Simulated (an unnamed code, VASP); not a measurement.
One calculation of Ta4O, two programs

```
CELL_PARAMETERS angstrom
3.25471 0.00000 0.00000
0.00000 3.25471 0.00000
0.00000 0.00000 7.39539
ATOMIC_POSITIONS crystal
Ta 0.00000 0.00000 0.50000
Ta 0.50000 0.50000 0.78291
Ta 0.50000 0.50000 0.21709
Ta 0.00000 0.00000 0.00000
O 0.50000 0.50000 0.50000
```

Alike in both runs: task single point; functional PBE; k mesh 14 × 14 × 8; occupations gaussian, width 0.15 eV; no spin polarisation.

|  | VASP | unnamed code |
| --- | --- | --- |
| version | VASP 6.6.1 | unnamed code |
| potentials or method | VASP PAW PBE potentials, release 64 (Ta_pv, O) | scalar-relativistic, plane waves, PAW |
| plane-wave cutoff (eV) | 520 | 420 |
| valence electrons in the cell | 50 | 58 |

```csv
,VASP,unnamed code,unnamed code less VASP
gap on the k mesh at the Fermi level (eV),none,none,-
pressure (GPa),0.4,0.1,-0.25
"traceless stress, the component that is largest in VASP (GPa)",0.16,0.04,-0.127
rms of the force components (eV/Å),0.012,0.001,-0.0103
```

Atom by atom the forces differ by 0.013 eV/Å (rms over components). A gap of «none» marks a metal or a gap that the smearing closes. VASP's potentials hold 50 valence electrons a cell and the unnamed code's 58, so a difference there can come from the potentials and not from the codes.

Neither program's run includes spin-orbit coupling.

How long it took:

|  | VASP | unnamed code |
| --- | --- | --- |
| wall time | not given | 21 s |
| run on | 1 core | 1 thread |
| processor | Intel Xeon 6975P-C (Granite Rapids) | Arm Neoverse V2 |
| launch command | `mpirun -np 1 vasp_std > vasp.out` | `dft run input.yaml --threads 1 --pin off --max-ram 2560MiB --backend cpu --events-out ev --progress --plain --runs-dir out` |

Each time is that of a single run on a host shared with other jobs, which can slow it. A time includes anything else that the run computed. The unnamed code was a development build. These times show the scale of the cost.
